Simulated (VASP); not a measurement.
# Cd2Se3 (P4/mmm) in VASP: single point with PBE

Aim: the single point of Cd2Se3 with PBE.

Program: VASP 6.6.1. These are calculated values, not measurements. Logs are shortened: lines on timing, memory, paths and dates and some standing lists are left out, and cuts for length are marked.

**1. The cell of the first run**

It takes space group P4/mmm (No. 123, tetragonal). Conventional cell: a = 3.858 Å, b = 3.858 Å, c = 9.216 Å, α = 90.00°, β = 90.00°, γ = 90.00°. Cd (site symmetry 4/mmm) has 6 Se at 2.73 to 3.37 Å within 3.6 Å. Cd (site symmetry 4/mmm) has 8 Se at 3.00 Å and 4 Cd at 3.86 Å within 3.9 Å. Within 3.4 Å of Se (site symmetry 4mm) lie 1 Se at 2.48 Å and 5 Cd at 3.00 to 3.37 Å. Within 3.6 Å of Se (site symmetry 4/mmm) lie 4 Cd at 2.73 Å.

**2. Single point, PBE**

File INCAR:

```
PREC = Accurate
ENCUT = 500
EDIFF = 1E-6
ISMEAR = 0
SIGMA = 0.2
LREAL = F
LASPH = T
NELM = 120
ALGO = Normal
ISIF = 2
LWAVE = F
LCHARG = F
GGA = PE
NBANDS = 29
GGA_COMPAT = F
```

File KPOINTS:

```
Automatic mesh
0
Gamma
  4 4 2
```

File POSCAR:

```
Cd2Se3
1.0
    3.8580177488      0.0000000000      0.0000000000
    0.0000000000      3.8580177488      0.0000000000
    0.0000000000      0.0000000000      9.2163570803
Cd Se
2 3
Direct
    0.0000000000      0.0000000000      0.0000000000
    0.5000000000      0.5000000000      0.5000000000
    0.0000000000      0.0000000000      0.6346079536
    0.0000000000      0.0000000000      0.3653920464
    0.5000000000      0.5000000000      0.0000000000
```

Potentials or basis: VASP PAW PBE potentials, release 64 (Cd, Se).

Run with:

```bash
cat potpaw_PBE.64/Cd/POTCAR potpaw_PBE.64/Se/POTCAR > POTCAR
mpirun -np 1 vasp_std > vasp.out
```

OUTCAR:

```text
PREC = Accurate
   ENCUT = 500
   EDIFF = 1E-6
   ISMEAR = 0
   LREAL = F
   LASPH = T
   NELM = 120
   ISIF = 2
   GGA = PE

 ion  position               nearest neighbor table
   1  0.000  0.000  0.000-   5 2.73   5 2.73   5 2.73   5 2.73
   2  0.500  0.500  0.500-   3 3.00   4 3.00   3 3.00   4 3.00   3 3.00   4 3.00   3 3.00   4 3.00

   3  0.000  0.000  0.635-   4 2.48   2 3.00   2 3.00   2 3.00   2 3.00
   4  0.000  0.000  0.365-   3 2.48   2 3.00   2 3.00   2 3.00   2 3.00
   5  0.500  0.500  0.000-   1 2.73   1 2.73   1 2.73   1 2.73

  LATTYP: Found a simple tetragonal cell.
 ALAT       =     3.8580177488
 C/A-ratio  =     2.3888840540

  Lattice vectors:

 A1 = (   3.8580177488,   0.0000000000,   0.0000000000)
 A2 = (   0.0000000000,   3.8580177488,   0.0000000000)
 A3 = (   0.0000000000,   0.0000000000,   9.2163570803)

Analysis of symmetry for initial positions (statically):
=====================================================================
 Subroutine PRICEL returns:
 Original cell was already a primitive cell.

 Routine SETGRP: Setting up the symmetry group for a
 simple tetragonal supercell.

 Subroutine GETGRP returns: Found 16 space group operations
 (whereof 16 operations were pure point group operations)
 out of a pool of 16 trial point group operations.

The static configuration has the point symmetry D_4h.

Analysis of symmetry for dynamics (positions and initial velocities):
=====================================================================
 Subroutine PRICEL returns:
 Original cell was already a primitive cell.

 Routine SETGRP: Setting up the symmetry group for a
 simple tetragonal supercell.

 Subroutine GETGRP returns: Found 16 space group operations
 (whereof 16 operations were pure point group operations)
 out of a pool of 16 trial point group operations.

The dynamic configuration has the point symmetry D_4h.

 Subroutine INISYM returns: Found 16 space group operations
 (whereof 16 operations are pure point group operations),
 and found     1 'primitive' translations

----------------------------------------------------------------------------------------

                                     Primitive cell

  volume of cell :     137.1790

  direct lattice vectors                    reciprocal lattice vectors
     3.858017749  0.000000000  0.000000000     0.259200466  0.000000000  0.000000000
     0.000000000  3.858017749  0.000000000     0.000000000  0.259200466  0.000000000
     0.000000000  0.000000000  9.216357080     0.000000000  0.000000000  0.108502740

  length of vectors
     3.858017749  3.858017749  9.216357080     0.259200466  0.259200466  0.108502740

  position of ions in fractional coordinates (direct lattice)
     0.000000000  0.000000000  0.000000000
     0.500000000  0.500000000  0.500000000
     0.000000000  0.000000000  0.634607954
     0.000000000  0.000000000  0.365392046
     0.500000000  0.500000000  0.000000000

  ion indices of the primitive-cell ions
   primitive index   ion index
                 1           1
                 2           2
                 3           3
                 4           4
                 5           5

----------------------------------------------------------------------------------------

 KPOINTS: Automatic mesh

Automatic generation of k-mesh.
 Grid dimensions read from file:
 generate k-points for:    4    4    2

 Generating k-lattice:

  Cartesian coordinates                     Fractional coordinates (reciprocal lattice)
     0.064800117  0.000000000  0.000000000     0.250000000  0.000000000  0.000000000
     0.000000000  0.064800117  0.000000000     0.000000000  0.250000000  0.000000000
     0.000000000  0.000000000  0.054251370     0.000000000  0.000000000  0.500000000

  Length of vectors
     0.064800117  0.064800117  0.054251370

  Shift w.r.t. Gamma in fractional coordinates (k-lattice)
     0.000000000  0.000000000  0.000000000

 Subroutine IBZKPT returns following result:
 ===========================================

 Found     12 irreducible k-points:

 Following reciprocal coordinates:
            Coordinates               Weight
  0.000000  0.000000  0.000000      1.000000
  0.250000  0.000000  0.000000      4.000000
  0.500000  0.000000  0.000000      2.000000
  0.250000  0.250000  0.000000      4.000000
  0.500000  0.250000  0.000000      4.000000
  0.500000  0.500000  0.000000      1.000000
  0.000000  0.000000  0.500000      1.000000
  0.250000  0.000000  0.500000      4.000000
  0.500000  0.000000  0.500000      2.000000
  0.250000  0.250000  0.500000      4.000000
  0.500000  0.250000  0.500000      4.000000
  0.500000  0.500000  0.500000      1.000000
   k-points           NKPTS =     12   k-points in BZ     NKDIM =     12   number of bands    NBANDS=     29
   number of dos      NEDOS =    301   number of ions     NIONS =      5
   total plane-waves  NPLWV =  54880
   dimension x,y,z NGX =    28 NGY =   28 NGZ =   70
   dimension x,y,z NGXF=    56 NGYF=   56 NGZF=  140
   ions per type =               2   3
   NGX,Y,Z   is equivalent  to a cutoff of  12.07, 12.07, 12.63 a.u.
   NGXF,Y,Z  is equivalent  to a cutoff of  24.13, 24.13, 25.25 a.u.
 SYSTEM =  unknown system
   PREC   = accura    normal or accurate (medium, high low for compatibility)
   ISTART =      0    job   : 0-new  1-cont  2-samecut
   ICHARG =      2    charge: 1-file 2-atom 10-const
   ISPIN  =      1    spin polarized calculation?
   LNONCOLLINEAR =      F non collinear calculations
   LSORBIT =      F    spin-orbit coupling
   LASPH  =      T    aspherical Exc in radial PAW
   ENCUT  =  500.0 eV  36.75 Ry    6.06 a.u.   7.03  7.03 16.80*2*pi/ulx,y,z
   NELM   =    120;   NELMIN=  2; NELMDL= -5     # of ELM steps
   EDIFF  = 0.1E-05   stopping-criterion for ELM
   LREAL  =      F    real-space projection
   EDIFFG = 0.1E-04   stopping-criterion for IOM
   NSW    =      0    number of steps for IOM
   IBRION =     -1    ionic relax: 0-MD 1-quasi-New 2-CG
   NFREE  =      0    steps in history (QN), initial steepest desc. (CG)
   ISIF   =      2    stress and relaxation
   ISYM   =      2    0-nonsym 1-usesym 2-fastsym
   POTIM  = 0.5000    time-step for ionic-motion
   TEBEG  =    0.0;   TEEND  =   0.0 temperature during run
   PSTRESS=    0.0 pullay stress
   NELECT =      42.0000    total number of electrons
   NUPDOWN=      -1.0000    fix difference up-down
   EMIN   =  10.00;   EMAX   =-10.00  energy-range for DOS
   EFERMI =   0.00;   METHOD = LEGACY
   ISMEAR =     0;   SIGMA  =   0.20  broadening in eV -4-tet -1-fermi 0-gaus
   EFERMI_NEDOS =   21; number of points for ismear=-14 and -15
   IALGO  =     38    algorithm
   IMIX   =      4    mixing-type and parameters
     AMIX     =   0.40;   BMIX     =  1.00
     AMIX_MAG =   1.60;   BMIX_MAG =  1.00
  volume/ion in A,a.u.               =      27.44       185.15
  Fermi-wavevector in a.u.,A,eV,Ry     =   1.103389  2.085103 16.564651  1.217467
  Thomas-Fermi vector in A             =   2.239846
   LORBIT       =      0    0 simple, 1 ext, 2 COOP (PROOUT), +10 PAW based schemes
   GGA     = PE    functional components
   LHFCALC =     F    Hartree Fock is set to
   AEXX    =    0.0000 exact exchange contribution
   IVDW    =     0    specifies the selected vdW correction
   LEPSILON=     F    determine dielectric tensor
   LRPA    =     F    only Hartree local field effects (RPA)
 non-spin polarized calculation
 Gauss-broadening in eV      SIGMA  =   0.20
  energy-cutoff  :      500.00
  volume of cell :      137.18
 maximum number of plane-waves:      3500
   NGX = 15   NGY = 15   NGZ = 33

 number of electron      42.0000013 magnetization

 Free energy of the ion-electron system (eV)
  ---------------------------------------------------
  ext. energy  EPLUGINS =         0.00000000
  ---------------------------------------------------
  free energy    TOTEN  =       -12.26271360 eV

  energy without entropy =      -12.19323664  energy(sigma->0) =      -12.22797512

 E-fermi :   2.0006     XC(G=0):  -9.1150

 val. band max:        1.9578497387   @ k =   0.2500   0.0000   0.5000
 cond. band min:       2.0117678560   @ k =   0.5000   0.0000   0.0000
 fundamental gap:      0.0539181173
 Fermi energy:         2.0006415872

 k-point     1 :       0.0000    0.0000    0.0000
  band No.  band energies     occupation
      1     -12.6069      2.00000
      2     -11.0348      2.00000
      3      -9.9799      2.00000
      4      -6.7691      2.00000
      5      -6.6697      2.00000
      6      -6.6325      2.00000
[... 21 lines left out ...]
     28       8.7610      0.00000
     29       9.0106      0.00000

 k-point     2 :       0.2500    0.0000    0.0000
  band No.  band energies     occupation
      1     -12.4010      2.00000
      2     -10.7209      2.00000
      3      -9.8963      2.00000
      4      -6.7434      2.00000
      5      -6.7258      2.00000
      6      -6.7133      2.00000
[... 21 lines left out ...]
     28       8.2156      0.00000
     29       8.8062      0.00000

 k-point     3 :       0.5000    0.0000    0.0000
  band No.  band energies     occupation
      1     -12.1690      2.00000
      2     -10.3297      2.00000
      3      -9.8119      2.00000
      4      -6.8778      2.00000
      5      -6.8688      2.00000
      6      -6.8209      2.00000
[... 21 lines left out ...]
     28       7.4207      0.00000
     29       7.7242      0.00000

 k-point     4 :       0.2500    0.2500    0.0000
  band No.  band energies     occupation
      1     -12.2579      2.00000
      2     -10.5667      2.00000
      3      -9.7634      2.00000
      4      -6.8073      2.00000
      5      -6.7272      2.00000
      6      -6.6305      2.00000
[... 21 lines left out ...]
     28       7.7915      0.00000
     29       8.1537      0.00000

 k-point     5 :       0.5000    0.2500    0.0000
  band No.  band energies     occupation
      1     -12.1048      2.00000
      2     -10.4100      2.00000
      3      -9.6207      2.00000
      4      -6.7056      2.00000
      5      -6.6160      2.00000
      6      -6.6146      2.00000
[... 21 lines left out ...]
     28       7.5375      0.00000
     29       9.4674      0.00000

 k-point     6 :       0.5000    0.5000    0.0000
  band No.  band energies     occupation
      1     -12.0398      2.00000
      2     -10.4820      2.00000
      3      -9.3967      2.00000
      4      -6.7038      2.00000
      5      -6.7038      2.00000
      6      -6.5789      2.00000
[... 21 lines left out ...]
     28       8.5318      0.00000
     29       8.5318      0.00000

 k-point     7 :       0.0000    0.0000    0.5000
  band No.  band energies     occupation
      1     -12.6010      2.00000
      2     -11.0584      2.00000
      3      -9.9658      2.00000
      4      -6.7691      2.00000
      5      -6.6697      2.00000
      6      -6.5980      2.00000
[... 21 lines left out ...]
     28       8.3515      0.00000
     29      10.0453      0.00000

 k-point     8 :       0.2500    0.0000    0.5000
  band No.  band energies     occupation
      1     -12.3966      2.00000
      2     -10.7382      2.00000
      3      -9.8904      2.00000
      4      -6.7416      2.00000
      5      -6.7258      2.00000
      6      -6.7135      2.00000
[... 21 lines left out ...]
     28       8.6305      0.00000
     29       8.8930      0.00000

 k-point     9 :       0.5000    0.0000    0.5000
  band No.  band energies     occupation
      1     -12.1663      2.00000
      2     -10.3295      2.00000
      3      -9.8257      2.00000
      4      -6.8778      2.00000
      5      -6.8656      2.00000
      6      -6.8211      2.00000
[... 21 lines left out ...]
     28       7.5939      0.00000
     29       7.7933      0.00000

 k-point    10 :       0.2500    0.2500    0.5000
  band No.  band energies     occupation
      1     -12.2543      2.00000
      2     -10.5762      2.00000
      3      -9.7667      2.00000
      4      -6.8012      2.00000
      5      -6.7272      2.00000
      6      -6.6306      2.00000
[... 21 lines left out ...]
     28       7.8040      0.00000
     29       7.9375      0.00000

 k-point    11 :       0.5000    0.2500    0.5000
  band No.  band energies     occupation
      1     -12.1023      2.00000
      2     -10.4099      2.00000
      3      -9.6352      2.00000
      4      -6.6751      2.00000
      5      -6.6383      2.00000
      6      -6.6122      2.00000
[... 21 lines left out ...]
     28       7.5436      0.00000
     29       8.8198      0.00000

 k-point    12 :       0.5000    0.5000    0.5000
  band No.  band energies     occupation
      1     -12.0375      2.00000
      2     -10.4819      2.00000
      3      -9.4127      2.00000
      4      -6.7018      2.00000
      5      -6.7018      2.00000
      6      -6.5324      2.00000
[... 21 lines left out ...]
     28       7.2772      0.00000
     29      10.1458      0.00000

------------------------ aborting loop because EDIFF is reached ----------------------------------------

  FORCE on cell =-STRESS in cart. coord.  units (eV):
  Direction    XX          YY          ZZ          XY          YZ          ZX
  --------------------------------------------------------------------------------------
  -------------------------------------------------------------------------------------
  Total        0.4166524      0.4166524      0.3975511      0.0000000      0.0000000      0.0000000
  in kB        4.8662754      4.8662754      4.6431831      0.0000000      0.0000000      0.0000000
  external PRESSURE =       4.7919113 kB  Pullay stress =       0.0000000 kB

 VOLUME and BASIS-vectors are now :
 -----------------------------------------------------------------------------
  energy-cutoff  :      500.00
  volume of cell :      137.18
      direct lattice vectors                 reciprocal lattice vectors
     3.858017749  0.000000000  0.000000000     0.259200466  0.000000000  0.000000000
     0.000000000  3.858017749  0.000000000     0.000000000  0.259200466  0.000000000
     0.000000000  0.000000000  9.216357080     0.000000000  0.000000000  0.108502740

 POSITION                                       TOTAL-FORCE (eV/Angst)
 -----------------------------------------------------------------------------------
      0.00000      0.00000      0.00000        -0.000000      0.000000     -0.000000
      1.92901      1.92901      4.60818        -0.000000      0.000000     -0.000000
      0.00000      0.00000      5.84877         0.000000     -0.000000      0.078201
      0.00000      0.00000      3.36758        -0.000000     -0.000000     -0.078201
      1.92901      1.92901      0.00000        -0.000000      0.000000     -0.000000
 -----------------------------------------------------------------------------------
    total drift:                                0.000000      0.000000      0.000000

  FREE ENERGIE OF THE ION-ELECTRON SYSTEM (eV)
  ---------------------------------------------------
  free  energy   TOTEN  =       -12.2627135977 eV

  energy  without entropy=      -12.1932366358  energy(sigma->0) =      -12.22797512
```

Run time: 61 s. Hardware: 1 thread of Intel Xeon (Emerald Rapids), shared host; peak memory 0.22 GiB.

Results:

```yaml
Free_energy: -12.2627 eV
Pressure: 0.5 GPa
Largest_force: 0.078 eV/Å
Band_gap_on_the_k_mesh: zero (bands 21 and 22 overlap by 1.48 eV)
```

Forces on the atoms (eV/Å):
```
Cd   0.000  0.000  0.000
Cd   0.000  0.000  0.000
Se   0.000  0.000  0.078
Se   0.000  0.000 -0.078
Se   0.000  0.000  0.000
```

Caveat: the k points lie up to 0.41 Å⁻¹ apart, too coarse for converged energies and pressures of a metal.

The gap in the log of VASP goes by the Fermi energy; the results here count the filled bands.